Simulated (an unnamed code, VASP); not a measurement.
**PdPt2Se6: VASP beside the unnamed code**

```
CELL_PARAMETERS angstrom
3.75003 0.00000 0.00000
-1.87502 3.24762 0.00000
0.00000 0.00000 18.86590
ATOMIC_POSITIONS crystal
Pd 0.00000 0.00000 0.00000
Pt 0.00000 0.00000 0.32901
Pt 0.00000 0.00000 0.67099
Se 0.33333 0.66667 0.06907
Se 0.33333 0.66667 0.39836
Se 0.33333 0.66667 0.74028
Se 0.66667 0.33333 0.25972
Se 0.66667 0.33333 0.60164
Se 0.66667 0.33333 0.93093
```

Alike in both runs: functional PBE; k mesh 12 × 12 × 2; occupations gaussian, width 0.02 eV; no spin polarisation.

The unnamed code relaxed the structure, and its values are those at the end. VASP's run is a single point on that final structure, the one shown.

|  | VASP | unnamed code |
| --- | --- | --- |
| version | VASP 6.6.1 | unnamed code |
| potentials or method | VASP PAW PBE potentials, release 64 (Pd, Pt, Se), cutoff 520 eV | scalar-relativistic, plane waves, PAW |
| valence electrons in the cell | 66 | 150 |

|  | VASP | unnamed code | unnamed code less VASP |
| --- | --- | --- | --- |
| gap on the k mesh at the Fermi level (eV) | 0.41 | 0.42 | +0.010 |
| least direct gap on the mesh (eV) | 0.74 | 0.75 | +0.009 |
| pressure (GPa) | 0.0 | 0.0 | +0.02 |

VASP's potentials hold 66 valence electrons a cell and the unnamed code's 150, so a difference there can come from the potentials and not from the codes.

Neither program's run includes spin-orbit coupling.

How long it took:

|  | VASP | unnamed code |
| --- | --- | --- |
| wall time | not given | 78 s |
| run on | 1 core | 1 thread |
| processor | AMD EPYC 7R13 (Zen 3) | Arm Neoverse V2 |
| launch command | `mpirun -np 1 vasp_std > vasp.out` | `dft run input.yaml --threads 1 --pin off --max-ram 2560MiB --backend cpu --events-out ev --progress --plain --runs-dir out` |

Each time is that of a single run on a host shared with other jobs, which can slow it. The unnamed code's time covers its whole relaxation, of 2 steps. The unnamed code was a development build.
